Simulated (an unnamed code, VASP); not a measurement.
# HgTe in VASP and in the unnamed code

```
Hg Te
1.0
     0.00000    3.18000    3.18000
     3.18000    0.00000    3.18000
     3.18000    3.18000    0.00000
Hg Te
1 1
Direct
  0.00000 0.00000 0.00000
  0.50000 0.50000 0.50000
```

Alike in both runs: task relaxation of cell and atoms; functional LDA; k mesh 9 × 9 × 9; occupations fermi-dirac, width 0.1 eV; no spin polarisation.

```csv
,VASP,unnamed code
version,VASP 6.6.1,unnamed code
potentials or method,"VASP PAW LDA potentials, release 64 (Hg, Te)",PAW plane waves
plane-wave cutoff (eV),600,420
valence electrons in the cell,18,36
```

VASP gave:

```
gap on the k mesh at the Fermi level, each at its own relaxed structure (eV)  : none
relaxed volume (Å³/atom)                                                      : 26.44
relaxed length of the cell vector where the two differ most in proportion (Å) : 4.213
```

Q: What did the unnamed code give for the same quantities?

A: gap on the k mesh at the Fermi level, each at its own relaxed structure (eV): none; relaxed volume (Å³/atom): 26.28; relaxed length of the cell vector where the two differ most in proportion (Å): 4.204.

The unnamed code warns that its potentials were made for another functional, while VASP's fit it. LDA's correlation is that of Perdew and Zunger in VASP and of Perdew and Wang (1992) in the unnamed code. A gap of «none» marks a metal or a gap that the smearing closes. VASP's potentials hold 18 valence electrons a cell and the unnamed code's 36, so a difference there can come from the potentials and not from the codes.

Neither program's run includes spin-orbit coupling. Noted on VASP's run: the volume moved by over 15 %.

Time and hardware:

|  | VASP | unnamed code |
| --- | --- | --- |
| wall time | not given | 8.5 s |
| run on | 1 core | 2 threads |
| processor | Intel Xeon 6975P-C (Granite Rapids) | Arm Neoverse V1 |
| launch command | `mpirun -np 1 vasp_std > vasp.out` | `dft run input.yaml --threads 2 --pin off --max-ram 5632MiB --backend cpu --events-out ev --progress --plain --runs-dir out` |

Each time is that of a single run on a shared host, so it is rough. The unnamed code's time covers its whole relaxation, of 6 steps. The unnamed code was a development build.
